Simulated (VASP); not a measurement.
Input of a VASP 6.6.1 run:

The input INCAR:

```
SYSTEM = CdGa15N15
PREC = Accurate ; ENCUT = 520
EDIFF = 1E-6 ; ISMEAR = -1
SIGMA = 0.01 ; LREAL = Auto
LASPH = .TRUE. ; NELM = 120
ALGO = Normal ; ISIF = 2
LWAVE = .FALSE. ; LCHARG = .FALSE.
GGA = PE ; NELECT = 280.0
NBANDS = 162 ; GGA_COMPAT = .FALSE.
ISYM = -1
```

File KPOINTS:

```
explicit points
4
Reciprocal
  0.25000000   0.25000000   0.25000000 2
  0.25000000   0.25000000   0.75000000 2
  0.25000000   0.75000000   0.25000000 2
  0.25000000   0.75000000   0.75000000 2
```

The input POSCAR:

```
CdGa15N15
1.0
    6.4372426918      0.0000000000      0.0000000000
   -3.2186213459      5.5748157015      0.0000000000
    0.0000000000      0.0000000000     10.4870679887
Ga N Cd
15 15 1
Direct
    0.3398794643      0.1684740211      0.2046532336
    0.1388745045      0.3519118927      0.5116091744
    0.3292647299      0.1626286308      0.7561812995
    0.1638599477      0.3385775694      0.9959530772
    0.3407698428      0.6689948910      0.2471440841
    0.1377768504      0.7838582911      0.5118501310
    0.3398372993      0.6675272022      0.7522803432
    0.1633333115      0.8282727383      0.9954823211
    0.8398238132      0.1640098543      0.2451809503
    0.8266374666      0.1604779799      0.7534751512
    0.6721070026      0.3385412715      0.9945572343
    0.8399592676      0.6762346541      0.2442606268
    0.6734691802      0.8409415782      0.5029859650
    0.8271225246      0.6638019131      0.7539073356
    0.6653319452      0.8351450789      0.9997165525
    0.1722198830      0.3385619388      0.1875358958
    0.3307560028      0.1668071932      0.9446279755
    0.1638567385      0.3301176607      0.6906992586
    0.3402589491      0.6687295082      0.4383961861
    0.1711604350      0.8307307960      0.1873680957
    0.3343946706      0.6686333541      0.9373797347
    0.1647919720      0.8305208831      0.6912653516
    0.8463368612      0.1580079085      0.4306758965
    0.6785444586      0.3398041295      0.1898723903
    0.8330475955      0.1668984982      0.9397855543
    0.6581777050      0.3278137731      0.7023508516
    0.8518080747      0.7043017554      0.4283301940
    0.6682399917      0.8345411908      0.1863286587
    0.8325438535      0.6703087777      0.9399834477
    0.6675464671      0.8327680718      0.6884303177
    0.6512400170      0.3327587826      0.4980793137
```

Potentials or basis: VASP PAW PBE potentials, release 64 (Ga_d, N, Cd).

Launch:

```console
$ cat potpaw_PBE.64/Ga_d/POTCAR potpaw_PBE.64/N/POTCAR potpaw_PBE.64/Cd/POTCAR > POTCAR
$ mpirun -np 1 vasp_std > vasp.out
```

(1) Estimate the largest force.

Results:

(1) 0.348 eV/Å.

Caveat: the cell carries a net charge on a neutralising background, which shifts energy and pressure.

Timing: the PBE single point behind this (31 atoms in its input) took 10 min (wall time) on one MPI rank of Intel Xeon Platinum 8259CL (Skylake/Cascade Lake). The host was shared with other jobs.
